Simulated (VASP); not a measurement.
# Sb in VASP: a series of runs

Sb is run at these levels: PBE+D3(BJ); tasks: single point.

All numbers are computed with VASP 6.6.1; they aren't measurements. Logs are shortened: lines on timing, memory, paths and dates and some standing lists are left out, and cuts for length are marked.

### 1 The cell of the first run

The typed cell holds 4 atoms: a = 4.244 Å, b = 4.244 Å, c = 6.106 Å, α = 90.00°, β = 110.28°, γ = 90.00°.

### 2 Single point, PBE+D3(BJ) (25.79 Å³/atom)

The input, INCAR:

```
SYSTEM = Sb
  ALGO = Normal
  EDIFF = 1E-6
  ENCUT = 520
  GGA = PE
  ISIF = 2
  ISMEAR = 0
  IVDW = 12
  LASPH = .True.
  LCHARG = .False.
  LREAL = .False.
  LWAVE = .False.
  NBANDS = 18
  NELM = 100
  PREC = Accurate
  SIGMA = 0.1
```

The input, KPOINTS:

```
k-points
0
Gamma
  10 10 8
  0 0 0
```

The input, POSCAR:

```
Sb
1.0
    4.2317512037      0.0000000000     -0.3157626992
    0.0000000000      4.2440944234      0.0000000000
   -1.6837946998      0.0000000000      5.8687842844
Sb
4
Direct
    0.6260607018      0.7500000000      0.2505723384
    0.1260311251      0.2500000000      0.2505167138
    0.8739688749      0.7500000000      0.7494832862
    0.3739392982      0.2500000000      0.7494276616
```

Potentials or basis: VASP PAW PBE potentials, release 64 (Sb).

The run is started by

```
$ cat potpaw_PBE.64/Sb/POTCAR > POTCAR
$ mpirun -np 1 vasp_std > vasp.out
```

OUTCAR:

```text
SYSTEM = Sb
   EDIFF = 1E-6
   ENCUT = 520
   GGA = PE
   ISIF = 2
   ISMEAR = 0
   IVDW = 12
   LASPH = .True.
   LREAL = .False.
   NELM = 100
   PREC = Accurate
 IVDW          = 12

 ion  position               nearest neighbor table
   1  0.626  0.750  0.251-   3 2.86   2 3.00   2 3.00   2 3.00   2 3.00   3 3.56   4 3.57   4 3.57
                             3 3.57
   2  0.126  0.250  0.251-   4 2.86   1 3.00   1 3.00   1 3.00   1 3.00   4 3.56   3 3.57   3 3.57
                             4 3.57
   3  0.874  0.750  0.749-   1 2.86   4 3.00   4 3.00   4 3.00   4 3.00   1 3.56   2 3.57   2 3.57
                             1 3.57
   4  0.374  0.250  0.749-   2 2.86   3 3.00   3 3.00   3 3.00   3 3.00   2 3.56   1 3.57   1 3.57
                             2 3.57

  LATTYP: Found a simple monoclinic cell.
 ALAT       =     4.2435155629
 B/A-ratio  =     1.0001364106
 C/A-ratio  =     1.4387962600
 COS(beta)  =    -0.3465412904

  Lattice vectors:

 A1 = (   4.2317512037,   0.0000000000,  -0.3157626992)
 A2 = (   0.0000000000,   4.2440944234,   0.0000000000)
 A3 = (  -1.6837946998,   0.0000000000,   5.8687842844)

Analysis of symmetry for initial positions (statically):
=====================================================================
 Subroutine PRICEL returns:
 Original cell was already a primitive cell.

 Routine SETGRP: Setting up the symmetry group for a
 simple monoclinic supercell.

 Subroutine GETGRP returns: Found  4 space group operations
 (whereof  2 operations were pure point group operations)
 out of a pool of  4 trial point group operations.

The static configuration has the point symmetry S_2 .
 The point group associated with its full space group is C_2h.

Analysis of symmetry for dynamics (positions and initial velocities):
=====================================================================
 Subroutine PRICEL returns:
 Original cell was already a primitive cell.

 Routine SETGRP: Setting up the symmetry group for a
 simple monoclinic supercell.

 Subroutine GETGRP returns: Found  4 space group operations
 (whereof  2 operations were pure point group operations)
 out of a pool of  4 trial point group operations.

The dynamic configuration has the point symmetry S_2 .
 The point group associated with its full space group is C_2h.

 Subroutine INISYM returns: Found  4 space group operations
 (whereof  2 operations are pure point group operations),
 and found     1 'primitive' translations

----------------------------------------------------------------------------------------

                                     Primitive cell

  volume of cell :     103.1466

  direct lattice vectors                    reciprocal lattice vectors
     4.231751204  0.000000000 -0.315762699     0.241478425  0.000000000  0.069281826
     0.000000000  4.244094423  0.000000000     0.000000000  0.235621525  0.000000000
    -1.683794700  0.000000000  5.868784284     0.012992449  0.000000000  0.174120664

  length of vectors
     4.243515563  4.244094423  6.105554321     0.251220623  0.235621525  0.174604723

  position of ions in fractional coordinates (direct lattice)
     0.626060702  0.750000000  0.250572338
     0.126031125  0.250000000  0.250516714
     0.873968875  0.750000000  0.749483286
     0.373939298  0.250000000  0.749427662

  ion indices of the primitive-cell ions
   primitive index   ion index
                 1           1
                 2           2
                 3           3
                 4           4

----------------------------------------------------------------------------------------

 KPOINTS: k-points

Automatic generation of k-mesh.
 Grid dimensions read from file:
 generate k-points for:   10   10    8

 Generating k-lattice:

  Cartesian coordinates                     Fractional coordinates (reciprocal lattice)
     0.024147843  0.000000000  0.006928183     0.100000000  0.000000000  0.000000000
     0.000000000  0.023562152  0.000000000     0.000000000  0.100000000  0.000000000
     0.001624056  0.000000000  0.021765083     0.000000000  0.000000000  0.125000000

  Length of vectors
     0.025122062  0.023562152  0.021825590

  Shift w.r.t. Gamma in fractional coordinates (k-lattice)
     0.000000000  0.000000000  0.000000000

 Subroutine IBZKPT returns following result:
 ===========================================

 Found    252 irreducible k-points:

 Following reciprocal coordinates:
            Coordinates               Weight
  0.000000  0.000000  0.000000      1.000000
  0.100000  0.000000  0.000000      2.000000
  0.200000  0.000000  0.000000      2.000000
  0.300000  0.000000  0.000000      2.000000
  0.400000  0.000000  0.000000      2.000000
  0.500000  0.000000  0.000000      1.000000
[... 16 lines left out ...]
  0.400000  0.300000  0.000000      4.000000
  0.500000  0.300000  0.000000      2.000000
 [... further k-points ...]
   k-points           NKPTS =    252   k-points in BZ     NKDIM =    252   number of bands    NBANDS=     18
   number of dos      NEDOS =    301   number of ions     NIONS =      4
   total plane-waves  NPLWV =  49152
   dimension x,y,z NGX =    32 NGY =   32 NGZ =   48
   dimension x,y,z NGXF=    64 NGYF=   64 NGZF=   96
   ions per type =               4
   NGX,Y,Z   is equivalent  to a cutoff of  12.54, 12.53, 13.07 a.u.
   NGXF,Y,Z  is equivalent  to a cutoff of  25.07, 25.07, 26.14 a.u.
 SYSTEM =  Sb
   PREC   = accura    normal or accurate (medium, high low for compatibility)
   ISTART =      0    job   : 0-new  1-cont  2-samecut
   ICHARG =      2    charge: 1-file 2-atom 10-const
   ISPIN  =      1    spin polarized calculation?
   LNONCOLLINEAR =      F non collinear calculations
   LSORBIT =      F    spin-orbit coupling
   LASPH  =      T    aspherical Exc in radial PAW
   ENCUT  =  520.0 eV  38.22 Ry    6.18 a.u.   7.89  7.89 11.35*2*pi/ulx,y,z
   NELM   =    100;   NELMIN=  2; NELMDL= -5     # of ELM steps
   EDIFF  = 0.1E-05   stopping-criterion for ELM
   LREAL  =      F    real-space projection
   EDIFFG = 0.1E-04   stopping-criterion for IOM
   NSW    =      0    number of steps for IOM
   IBRION =     -1    ionic relax: 0-MD 1-quasi-New 2-CG
   NFREE  =      0    steps in history (QN), initial steepest desc. (CG)
   ISIF   =      2    stress and relaxation
   ISYM   =      2    0-nonsym 1-usesym 2-fastsym
   POTIM  = 0.5000    time-step for ionic-motion
   TEBEG  =    0.0;   TEEND  =   0.0 temperature during run
   PSTRESS=    0.0 pullay stress
   NELECT =      20.0000    total number of electrons
   NUPDOWN=      -1.0000    fix difference up-down
   EMIN   =  10.00;   EMAX   =-10.00  energy-range for DOS
   EFERMI =   0.00;   METHOD = LEGACY
   ISMEAR =     0;   SIGMA  =   0.10  broadening in eV -4-tet -1-fermi 0-gaus
   EFERMI_NEDOS =   21; number of points for ismear=-14 and -15
   IALGO  =     38    algorithm
   IMIX   =      4    mixing-type and parameters
     AMIX     =   0.40;   BMIX     =  1.00
     AMIX_MAG =   1.60;   BMIX_MAG =  1.00
  volume/ion in A,a.u.               =      25.79       174.02
  Fermi-wavevector in a.u.,A,eV,Ry     =   0.947545  1.790601 12.215878  0.897842
  Thomas-Fermi vector in A             =   2.075649
   LORBIT       =      0    0 simple, 1 ext, 2 COOP (PROOUT), +10 PAW based schemes
   GGA     = PE    functional components
   LHFCALC =     F    Hartree Fock is set to
   AEXX    =    0.0000 exact exchange contribution
   IVDW    =    12    specifies the selected vdW correction
   LEPSILON=     F    determine dielectric tensor
   LRPA    =     F    only Hartree local field effects (RPA)
 non-spin polarized calculation
 Gauss-broadening in eV      SIGMA  =   0.10
  energy-cutoff  :      520.00
  volume of cell :      103.15
 maximum number of plane-waves:      2804
   NGX = 15   NGY = 15   NGZ = 23

 number of electron      20.0000002 magnetization

 Free energy of the ion-electron system (eV)
  ---------------------------------------------------
  ext. energy  EPLUGINS =         0.00000000
  ---------------------------------------------------
  free energy    TOTEN  =       -15.77980394 eV

  energy without entropy =      -15.77071345  energy(sigma->0) =      -15.77525869

 E-fermi :   8.8551     XC(G=0): -10.3187

 val. band max:        8.8534030466   @ k =  -0.1000   0.4000   0.2500
 cond. band min:       8.8590787337   @ k =   0.4000   0.0000   0.5000
 fundamental gap:      0.0056756871
 Fermi energy:         8.8550536186

 k-point     1 :       0.0000    0.0000    0.0000
  band No.  band energies     occupation
      1      -4.4062      2.00000
      2      -1.1412      2.00000
      3       1.9252      2.00000
      4       2.6957      2.00000
      5       4.1134      2.00000
      6       4.7463      2.00000
[... 10 lines left out ...]
     17      13.4767      0.00000
     18      13.6015      0.00000

 k-point     2 :       0.1000    0.0000    0.0000
  band No.  band energies     occupation
      1      -4.3129      2.00000
      2      -1.1117      2.00000
      3       1.6382      2.00000
      4       2.8511      2.00000
      5       3.3452      2.00000
      6       4.8562      2.00000
[... 10 lines left out ...]
     17      13.5613      0.00000
     18      13.7164      0.00000

 k-point     3 :       0.2000    0.0000    0.0000
  band No.  band energies     occupation
      1      -4.0338      2.00000
      2      -1.0119      2.00000
      3       0.8829      2.00000
      4       2.2377      2.00000
      5       3.3021      2.00000
      6       5.1845      2.00000
[... 10 lines left out ...]
     17      13.3581      0.00000
     18      14.0605      0.00000

 k-point     4 :       0.3000    0.0000    0.0000
  band No.  band energies     occupation
      1      -3.5712      2.00000
      2      -0.8164      2.00000
      3      -0.1247      2.00000
      4       1.3024      2.00000
      5       4.0117      2.00000
      6       5.7269      2.00000
[... 375 lines left out ...]
      4       1.2974      2.00000
      5       3.6119      2.00000
      6       4.5460      2.00000
[... 10 lines left out ...]
     17      15.3829      0.00000
     18      15.7554      0.00000

 k-point    23 :       0.4000    0.3000    0.0000
  band No.  band energies     occupation
      1      -2.2767      2.00000
      2      -0.8960      2.00000
      3       0.0849      2.00000
      4       0.7807      2.00000
      5       3.4909      2.00000
      6       4.6786      2.00000
[... 10 lines left out ...]
     17      15.0800      0.00000
     18      15.4284      0.00000

 k-point    24 :       0.5000    0.3000    0.0000
  band No.  band energies     occupation
      1      -1.5770      2.00000
      2      -1.5767      2.00000
      3       0.4034      2.00000
      4       0.4037      2.00000
      5       3.8859      2.00000
      6       3.8863      2.00000
[... 10 lines left out ...]
     17      14.9167      0.00000
     18      14.9177      0.00000

 [... further k-points ...]

------------------------ aborting loop because EDIFF is reached ----------------------------------------

 Edisp (eV)   -2.21101

 E8    (eV) :    -1.0265

  FORCE on cell =-STRESS in cart. coord.  units (eV):
  Direction    XX          YY          ZZ          XY          YZ          ZX
  --------------------------------------------------------------------------------------
  -------------------------------------------------------------------------------------
  Total       3.84711     3.84721     3.86618     0.00000     0.00000    -0.01279
  in kB      59.75716    59.75873    60.05346     0.00000     0.00000    -0.19865
  external pressure =       59.86 kB  Pullay stress =        0.00 kB

 VOLUME and BASIS-vectors are now :
 -----------------------------------------------------------------------------
  energy-cutoff  :      520.00
  volume of cell :      103.15
      direct lattice vectors                 reciprocal lattice vectors
     4.231751204  0.000000000 -0.315762699     0.241478425  0.000000000  0.069281826
     0.000000000  4.244094423  0.000000000     0.000000000  0.235621525  0.000000000
    -1.683794700  0.000000000  5.868784284     0.012992449  0.000000000  0.174120664

 POSITION                                       TOTAL-FORCE (eV/Angst)
 -----------------------------------------------------------------------------------
      2.22742      3.18307      1.27287        -0.002980      0.000000     -0.028386
      0.11151      1.06102      1.43043        -0.002906     -0.000000     -0.028127
      2.43644      3.18307      4.12259         0.002906      0.000000      0.028127
      0.32054      1.06102      4.28015         0.002980      0.000000      0.028386
 -----------------------------------------------------------------------------------
    total drift:                                0.000000      0.000000     -0.000000

  FREE ENERGIE OF THE ION-ELECTRON SYSTEM (eV)
  ---------------------------------------------------
  free  energy   TOTEN  =       -17.9908161518 eV

  energy  without entropy=      -17.9817256577  energy(sigma->0) =      -17.98627090
```

Wall time 1.9 min (1 thread of Intel Xeon 6975P-C (Granite Rapids), shared host); peak memory 0.48 GiB.

What came out:

```
Free energy                : -17.9908 eV
Pressure                   : 6.0 GPa
Largest force              : 0.029 eV/Å
Band gap on the k mesh     : zero (bands 10 and 11 overlap by 1.47 eV)
Dispersion energy per atom : -0.553 eV
```

Forces in eV/Å, atoms in the order of the input:
```
Sb  -0.003  0.000 -0.028
Sb  -0.003  0.000 -0.028
Sb   0.003  0.000  0.028
Sb   0.003  0.000  0.028
```

Caveat: the cell stands under pressure; spin-orbit coupling is left out, which moves the levels of the heavy elements.

### 3 Single point, PBE+D3(BJ) (26.64 Å³/atom)

This run uses another cell than the first one, of 26.64 Å³/atom.

The input, INCAR:

```
SYSTEM = Sb
ALGO = Normal ; EDIFF = 1E-6
ENCUT = 520 ; GGA = PE
ISIF = 2 ; ISMEAR = 0
IVDW = 12 ; LASPH = .TRUE.
LCHARG = .FALSE. ; LREAL = .FALSE.
LWAVE = .FALSE. ; NBANDS = 18
NELM = 80 ; PREC = Accurate
SIGMA = 0.1
```

The input, KPOINTS:

```
k-points
0
G
  10 10 8
  0 0 0
```

The input, POSCAR:

```
Sb
1.0
    4.2715229902      0.0000000000     -0.3166082184
    0.0000000000      4.2844735417      0.0000000000
   -1.6949202555      0.0000000000      5.9474798014
Sb
4
Direct
    0.6274123715      0.7500000000      0.2527153320
    0.1273535700      0.2500000000      0.2526106054
    0.8726464300      0.7500000000      0.7473893946
    0.3725876285      0.2500000000      0.7472846680
```

Potentials or basis: VASP PAW PBE potentials, release 64 (Sb).

The run is started by

```
$ cat potpaw_PBE.64/Sb/POTCAR > POTCAR
$ mpirun -np 1 vasp_std > vasp.out
```

Wall time 2 min (1 thread of Intel Xeon 6975P-C (Granite Rapids), shared host); peak memory 0.49 GiB.

It converged, with:

| Quantity | Value |
| --- | --- |
| Free energy | -18.0902 eV |
| Pressure | 3.6 GPa |
| Largest force | 0.024 eV/Å |
| Band gap on the k mesh | zero (bands 10 and 11 overlap by 1.38 eV) |
| Dispersion energy per atom | -0.535 eV |

Forces in eV/Å, atoms in the order of the input:
```
Sb  -0.003  0.000 -0.024
Sb  -0.003  0.000 -0.024
Sb   0.003  0.000  0.024
Sb   0.003  0.000  0.024
```

Levels at points of the mesh, in eV from the Fermi level:
| k point | band 8 | band 9 | band 10 | band 11 | band 12 | band 13 |
| --- | --- | --- | --- | --- | --- | --- |
| (0.00, 0.00, 0.00) | -2.85 | -1.42 | -0.34 | 2.80 | 3.06 | 4.20 |
| (0.50, 0.00, 0.00) | -1.35 | -0.72 | -0.72 | 0.43 | 0.43 | 1.23 |
| (0.00, 0.50, 0.00) | -0.69 | -0.49 | -0.49 | -0.03 | -0.03 | 0.17 |
| (0.50, 0.50, 0.00) | -4.74 | -1.55 | -1.55 | 1.54 | 1.54 | 5.94 |
| (0.00, 0.00, 0.50) | -1.96 | -1.42 | -1.30 | -0.34 | 2.80 | 3.06 |
| (0.50, 0.00, 0.50) | -1.34 | -0.71 | -0.71 | 0.41 | 0.42 | 1.22 |
| (0.00, 0.50, 0.50) | -1.06 | -0.58 | -0.58 | 0.66 | 0.66 | 1.01 |
| (0.50, 0.50, 0.50) | -4.74 | -1.51 | -1.51 | 1.52 | 1.52 | 5.94 |

Caveat: the cell stands under pressure; spin-orbit coupling is left out, which moves the levels of the heavy elements.

### 4 Single point, PBE+D3(BJ) (27.49 Å³/atom)

This run uses another cell than the first one, of 27.49 Å³/atom.

The input, INCAR:

```
SYSTEM = Sb
  ALGO = Normal
  EDIFF = 1E-6
  ENCUT = 520
  GGA = PE
  ISIF = 2
  ISMEAR = 0
  IVDW = 12
  LASPH = .True.
  LCHARG = .False.
  LREAL = .False.
  LWAVE = .False.
  NBANDS = 18
  NELM = 100
  PREC = Accurate
  SIGMA = 0.1
```

The input, KPOINTS:

```
k-points
0
Gamma
  10 10 8
  0 0 0
```

The input, POSCAR:

```
Sb
1.0
    4.3088621599      0.0000000000     -0.3158110503
    0.0000000000      4.3237311882      0.0000000000
   -1.7027824121      0.0000000000      6.0263229594
Sb
4
Direct
    0.6287928114      0.7500000000      0.2550657707
    0.1286845054      0.2500000000      0.2548829580
    0.8713154946      0.7500000000      0.7451170420
    0.3712071886      0.2500000000      0.7449342293
```

The run is started by

```
$ cat potpaw_PBE.64/Sb/POTCAR > POTCAR
$ mpirun -np 1 vasp_std > vasp.out
```

Run time: 1.9 min. Hardware: 1 thread of Intel Xeon 6975P-C (Granite Rapids), shared host; peak memory 0.49 GiB.

It converged, with:

```yaml
Free_energy: -18.1433 eV
Pressure: 1.6 GPa
Largest_force: 0.023 eV/Å
Band_gap_on_the_k_mesh: zero (bands 10 and 11 overlap by 1.28 eV)
Dispersion_energy_per_atom: -0.519 eV
```

Forces in eV/Å, atoms in the order of the input:
```
Sb  -0.002  0.000 -0.023
Sb  -0.002  0.000 -0.023
Sb   0.002  0.000  0.023
Sb   0.002  0.000  0.023
```

Levels at points of the mesh, in eV from the Fermi level:
| k point | band 6 | band 7 | band 8 | band 9 | band 10 | band 11 | band 12 | band 13 | band 14 | band 15 |
| --- | --- | --- | --- | --- | --- | --- | --- | --- | --- | --- |
| (0.00, 0.00, 0.00) | -3.79 | -2.96 | -2.69 | -1.39 | -0.28 | 2.83 | 3.12 | 4.01 | 4.16 | 4.16 |
| (0.50, 0.00, 0.00) | -2.72 | -1.27 | -1.27 | -0.69 | -0.69 | 0.43 | 0.44 | 1.20 | 1.20 | 3.20 |
| (0.00, 0.50, 0.00) | -3.89 | -0.68 | -0.68 | -0.39 | -0.39 | -0.07 | -0.07 | 0.25 | 0.25 | 5.37 |
| (0.50, 0.50, 0.00) | -5.40 | -4.53 | -4.53 | -1.55 | -1.55 | 1.59 | 1.59 | 5.83 | 5.83 | 5.92 |
| (0.00, 0.00, 0.50) | -2.97 | -2.70 | -2.01 | -1.38 | -1.21 | -0.27 | 2.83 | 3.12 | 3.35 | 3.35 |
| (0.50, 0.00, 0.50) | -2.67 | -1.26 | -1.26 | -0.68 | -0.68 | 0.42 | 0.42 | 1.18 | 1.18 | 3.15 |
| (0.00, 0.50, 0.50) | -1.50 | -1.02 | -1.02 | -0.63 | -0.63 | 0.68 | 0.68 | 0.98 | 0.98 | 1.93 |
| (0.50, 0.50, 0.50) | -5.39 | -4.54 | -4.54 | -1.50 | -1.50 | 1.58 | 1.58 | 5.82 | 5.82 | 5.91 |

Caveat: spin-orbit coupling is left out, which moves the levels of the heavy elements.

### 5 Overview

```csv
cell,gap on the mesh (eV),pressure (GPa),largest force (eV/Å)
"a = 4.244, b = 4.244, c = 6.106 Å, angles 90.0, 110.3, 90.0°, 4 atoms, atomic positions A",none,6.0,0.03
"a = 4.283, b = 4.284, c = 6.184 Å, angles 90.0, 110.1, 90.0°, 4 atoms, atomic positions B",none,3.6,0.02
"a = 4.320, b = 4.324, c = 6.262 Å, angles 90.0, 110.0, 90.0°, 4 atoms, atomic positions C",none,1.6,0.02
```

Alike in all rows: task single point; level PBE+D3(BJ); potentials or basis VASP PAW PBE potentials, release 64 (Sb); no spin polarisation; k mesh 10 × 10 × 8; cutoff (eV) 520; smearing gaussian 0.1 eV.

Caveats: spin-orbit coupling is left out, which moves the levels of the heavy elements; the cell stands under pressure (at least some runs).

Absolute energies hang on the potentials; compare differences alone.
